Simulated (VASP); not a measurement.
Write the native input for VASP 6.6.1 that does the following.

* Task: single point
* Functional: PBE
* Potentials or basis: VASP PAW PBE potentials, release 64 (Ni)
* Cutoff: 600 eV
* k mesh: 6 × 6 × 6
* Occupations: fermi-dirac, width 0.05 eV
* Spin: collinear spin, ferromagnetic start
* Starting moments: [2.0] μB
* Dipole correction: no
* Further INCAR settings: ALGO = Normal; EDIFF = 1e-06; NBANDS = 15

The structure of Ni lies in POSCAR:

```
Ni
1.0
    0.0000000000      1.7620000000      1.7620000000
    1.7620000000      0.0000000000      1.7620000000
    1.7620000000      1.7620000000      0.0000000000
Ni
1
Direct
    0.0000000000      0.0000000000      0.0000000000
```

One way to write it, as run:

INCAR

```
ALGO = Normal ; EDIFF = 1E-6
ENCUT = 600 ; GGA = PE
GGA_COMPAT = F ; ISIF = 2
ISMEAR = -1 ; ISPIN = 2
LASPH = T ; LCHARG = F
LMAXMIX = 4 ; LORBIT = 11
LREAL = F ; LWAVE = F
MAGMOM = 2 ; NBANDS = 15
NELM = 200 ; PREC = Accurate
SIGMA = 0.05
```

KPOINTS

```
k-points
0
Gamma
  6 6 6
```

Potentials or basis: VASP PAW PBE potentials, release 64 (Ni).

Run with:

```console
$ cat potpaw_PBE.64/Ni/POTCAR > POTCAR
$ mpirun -np 1 vasp_std > vasp.out
```

Results of the run:

```
Pressure                                              : -1.7 GPa
Net moment                                            : 0.63 μB per cell
Site moments                                          : Ni +0.65 μB
Valence electrons inside the program's atomic spheres : Ni 9.30
```

Caveat: the k points lie up to 0.51 Å⁻¹ apart.

Run time: 6.7 s on 1 thread of Intel Xeon 8481C, with other jobs on the host, peak memory 0.13 GiB.
